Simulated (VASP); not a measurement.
# Nb (Fm-3m) in VASP: single point with PBE+D3(BJ)

Aim: the single point of Nb with PBE+D3(BJ).

Everything below comes from runs of VASP 6.6.1. Logs are shortened: lines on timing, memory, paths and dates and some standing lists are left out, and cuts for length are marked.

### Step 1. The cell of the first run

It takes space group Fm-3m (No. 225, cubic). Conventional cell: a = 4.164 Å, b = 4.164 Å, c = 4.164 Å, α = 90.00°, β = 90.00°, γ = 90.00°. Within 3.9 Å of Nb (site symmetry m-3m) lie 12 Nb at 2.94 Å.

This isn't the form of Nb at room conditions, which is bcc.

### Step 2. Single point, PBE+D3(BJ)

The input, INCAR:

```
PREC = Accurate
ENCUT = 500
EDIFF = 1E-6
ISMEAR = 0
SIGMA = 0.1
LREAL = F
LASPH = T
NELM = 120
ALGO = Normal
ISIF = 2
LWAVE = F
LCHARG = F
GGA = PE
IVDW = 12
NBANDS = 12
GGA_COMPAT = F
```

The input, KPOINTS:

```
Automatic mesh
0
Gamma
  18 18 18
```

The input, POSCAR:

```
Nb
1.0
    0.0000000000      2.0820439943      2.0820439943
    2.0820439943      0.0000000000      2.0820439943
    2.0820439943      2.0820439943      0.0000000000
Nb
1
Direct
    0.0000000000      0.0000000000      0.0000000000
```

Potentials or basis: VASP PAW PBE potentials, release 64 (Nb_sv).

Command:

```bash
$ cat potpaw_PBE.64/Nb_sv/POTCAR > POTCAR
$ mpirun -np 1 vasp_std > vasp.out
```

OUTCAR:

```text
PREC = Accurate
   ENCUT = 500
   EDIFF = 1E-6
   ISMEAR = 0
   LREAL = F
   LASPH = T
   NELM = 120
   ISIF = 2
   GGA = PE
   IVDW = 12
 IVDW          = 12

 ion  position               nearest neighbor table
   1  0.000  0.000  0.000-

  LATTYP: Found a face centered cubic cell.
 ALAT       =     4.1640879886

  Lattice vectors:

 A1 = (   0.0000000000,   2.0820439943,   2.0820439943)
 A2 = (   2.0820439943,   0.0000000000,   2.0820439943)
 A3 = (   2.0820439943,   2.0820439943,   0.0000000000)

Analysis of symmetry for initial positions (statically):
=====================================================================
 Subroutine PRICEL returns:
 Original cell was already a primitive cell.

 Routine SETGRP: Setting up the symmetry group for a
 face centered cubic supercell.

 Subroutine GETGRP returns: Found 48 space group operations
 (whereof 48 operations were pure point group operations)
 out of a pool of 48 trial point group operations.

The static configuration has the point symmetry O_h .

Analysis of symmetry for dynamics (positions and initial velocities):
=====================================================================
 Subroutine PRICEL returns:
 Original cell was already a primitive cell.

 Routine SETGRP: Setting up the symmetry group for a
 face centered cubic supercell.

 Subroutine GETGRP returns: Found 48 space group operations
 (whereof 48 operations were pure point group operations)
 out of a pool of 48 trial point group operations.

The dynamic configuration has the point symmetry O_h .

 Subroutine INISYM returns: Found 48 space group operations
 (whereof 48 operations are pure point group operations),
 and found     1 'primitive' translations

----------------------------------------------------------------------------------------

                                     Primitive cell

  volume of cell :      18.0509

  direct lattice vectors                    reciprocal lattice vectors
     0.000000000  2.082043994  2.082043994    -0.240148624  0.240148624  0.240148624
     2.082043994  0.000000000  2.082043994     0.240148624 -0.240148624  0.240148624
     2.082043994  2.082043994  0.000000000     0.240148624  0.240148624 -0.240148624

  length of vectors
     2.944454854  2.944454854  2.944454854     0.415949618  0.415949618  0.415949618

  position of ions in fractional coordinates (direct lattice)
     0.000000000  0.000000000  0.000000000

  ion indices of the primitive-cell ions
   primitive index   ion index
                 1           1

----------------------------------------------------------------------------------------
[... 82 lines left out ...]
   NUPDOWN=      -1.0000    fix difference up-down
   EMIN   =  10.00;   EMAX   =-10.00  energy-range for DOS
   EFERMI =   0.00;   METHOD = LEGACY
   ISMEAR =     0;   SIGMA  =   0.10  broadening in eV -4-tet -1-fermi 0-gaus
   EFERMI_NEDOS =   21; number of points for ismear=-14 and -15
   IALGO  =     38    algorithm
   IMIX   =      4    mixing-type and parameters
     AMIX     =   0.40;   BMIX     =  1.00
     AMIX_MAG =   1.60;   BMIX_MAG =  1.00
  volume/ion in A,a.u.               =      18.05       121.81
  Fermi-wavevector in a.u.,A,eV,Ry     =   1.467425  2.773032 29.297935  2.153337
  Thomas-Fermi vector in A             =   2.583045
   LORBIT       =      0    0 simple, 1 ext, 2 COOP (PROOUT), +10 PAW based schemes
   GGA     = PE    functional components
   LHFCALC =     F    Hartree Fock is set to
   AEXX    =    0.0000 exact exchange contribution
   IVDW    =    12    specifies the selected vdW correction
   LEPSILON=     F    determine dielectric tensor
   LRPA    =     F    only Hartree local field effects (RPA)
 non-spin polarized calculation
 Gauss-broadening in eV      SIGMA  =   0.10
  energy-cutoff  :      500.00
  volume of cell :       18.05
 maximum number of plane-waves:       473
 NGX is ok and might be reduce to    24

 number of electron      13.0000000 magnetization

 Free energy of the ion-electron system (eV)
  ---------------------------------------------------
  ext. energy  EPLUGINS =         0.00000000
  ---------------------------------------------------
  free energy    TOTEN  =        -9.88409892 eV

  energy without entropy =       -9.87756308  energy(sigma->0) =       -9.88083100

 E-fermi :  11.5244     XC(G=0): -12.4917

 val. band max:       11.5240003968   @ k =  -0.4444   0.2222   0.0000
 cond. band min:      11.5256132980   @ k =  -0.4444   0.2222   0.0556
 fundamental gap:      0.0016129012
 Fermi energy:        11.5243825400

 k-point     1 :       0.0000    0.0000    0.0000
  band No.  band energies     occupation
      1     -43.2370      2.00000
      2     -18.5478      2.00000
      3     -18.5478      2.00000
      4     -18.5478      2.00000
      5       5.1984      2.00000
      6      11.5928      0.33328
      7      11.5928      0.33328
      8      11.5928      0.33328
      9      14.3308      0.00000
     10      14.3308      0.00000
     11      23.3772      0.00000
     12      28.3279      0.00000
[... 331 lines left out ...]
 k-point    24 :      -0.2222    0.0556    0.0000
  band No.  band energies     occupation
      1     -43.1270      2.00000
      2     -19.2090      2.00000
      3     -18.6757      2.00000
      4     -18.6157      2.00000
      5       7.0566      2.00000
      6      10.6768      2.00000
      7      11.9574      0.00000
      8      12.0808      0.00000
      9      13.8960      0.00000
     10      14.7971      0.00000
     11      24.2692      0.00000
     12      27.0091      0.00000

 [... further k-points ...]

------------------------ aborting loop because EDIFF is reached ----------------------------------------

 Edisp (eV)   -0.73493

 E8    (eV) :    -0.3572

  FORCE on cell =-STRESS in cart. coord.  units (eV):
  Direction    XX          YY          ZZ          XY          YZ          ZX
  --------------------------------------------------------------------------------------
  -------------------------------------------------------------------------------------
  Total      -0.04120    -0.04120    -0.04120     0.00000    -0.00000     0.00000
  in kB      -3.65662    -3.65662    -3.65662     0.00000    -0.00000     0.00000
  external pressure =       -3.66 kB  Pullay stress =        0.00 kB

 VOLUME and BASIS-vectors are now :
 -----------------------------------------------------------------------------
  energy-cutoff  :      500.00
  volume of cell :       18.05
      direct lattice vectors                 reciprocal lattice vectors
     0.000000000  2.082043994  2.082043994    -0.240148624  0.240148624  0.240148624
     2.082043994  0.000000000  2.082043994     0.240148624 -0.240148624  0.240148624
     2.082043994  2.082043994  0.000000000     0.240148624  0.240148624 -0.240148624

 POSITION                                       TOTAL-FORCE (eV/Angst)
 -----------------------------------------------------------------------------------
      0.00000      0.00000      0.00000        -0.000000     -0.000000      0.000000
 -----------------------------------------------------------------------------------
    total drift:                               -0.000000      0.000000     -0.000000

  FREE ENERGIE OF THE ION-ELECTRON SYSTEM (eV)
  ---------------------------------------------------
  free  energy   TOTEN  =       -10.6190264229 eV

  energy  without entropy=      -10.6124905864  energy(sigma->0) =      -10.61575850
```

It took 34 s on 1 thread of Intel Xeon 8481C, shared host; peak memory 0.18 GiB.

What came out:

| Property | Result |
| --- | --- |
| Free energy | -10.6190 eV |
| Pressure | -0.4 GPa |
| Band gap on the k mesh | zero (an odd number of electrons rules out a gap without spin polarisation) |
| Dispersion energy per atom | -0.735 eV |
